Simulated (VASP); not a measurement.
Set up this calculation in VASP 6.6.1, as the native input.

```
Task                   : single point
Functional             : PBE
Potentials or basis    : VASP PAW PBE potentials, release 64 (In_d, Ga_d, N)
Cutoff                 : 600 eV
k mesh                 : 6 × 6 × 6
Occupations            : gaussian, width 0.02 eV
Spin                   : no spin polarisation
Dipole correction      : no
Further INCAR settings : ALGO = Normal; EDIFF = 1e-06; NBANDS = 66
```

The structure of InGa2N3 lies in POSCAR:

```
InGa2N3
1.0
    4.8100637710     -2.7745916401      0.0000000000
    4.8100637710      2.7745916401      0.0000000000
    0.0000000000      0.0000000000      5.5212956028
In Ga N
2 4 6
Direct
    0.3242023674      0.6757976326      1.0001323384
    0.6757976326      0.3242023674      0.5001323384
    0.0070807108      0.3343170013      0.9964209877
    0.6656829987      0.9929192892      0.9964209877
    0.9929192892      0.6656829987      0.4964209877
    0.3343170013      0.0070807108      0.4964209877
    0.0262151178      0.3333049296      0.3523103611
    0.6666950704      0.9737848822      0.3523103611
    0.9737848822      0.6666950704      0.8523103611
    0.3333049296      0.0262151178      0.8523103611
    0.3088572487      0.6911427513      0.3904059643
    0.6911427513      0.3088572487      0.8904059643
```

This cell differs from its parent crystal: biaxial strain in the a-b plane: -4.0 %, then relaxed in part.

One way to write it, as run:

INCAR

```
SYSTEM = InGa2N3
PREC = Accurate
ENCUT = 600
EDIFF = 1E-6
ISMEAR = 0
SIGMA = 0.02
LREAL = .False.
LASPH = .True.
NELM = 120
ALGO = Normal
ISIF = 2
LWAVE = .False.
LCHARG = .True.
GGA = PE
LELF = .True.
LVHAR = .True.
NBANDS = 66
GGA_COMPAT = .False.
```

KPOINTS

```
regular mesh
0
Gamma
  6 6 6
  0 0 0
```

Potentials or basis: VASP PAW PBE potentials, release 64 (In_d, Ga_d, N).

The run is started by

```console
$ cat potpaw_PBE.64/In_d/POTCAR potpaw_PBE.64/Ga_d/POTCAR potpaw_PBE.64/N/POTCAR > POTCAR
$ mpirun -np 1 vasp_std > vasp.out
```

It gave:

```yaml
Pressure: 10.3 GPa
Largest_force: 0.025 eV/Å
Band_gap_on_the_k_mesh: 0.90 eV
```

Caveat: the cell differs from its parent crystal (biaxial strain in the a-b plane: -4.0 %, then relaxed in part); the stress differs along the axes, from -0 to 16 GPa; spin-orbit coupling is left out, which moves the levels of the heavy elements.

Run time: 26 min on 1 thread of Oxide Virtual Turin-like Processor (shared host), peak memory 0.61 GiB.
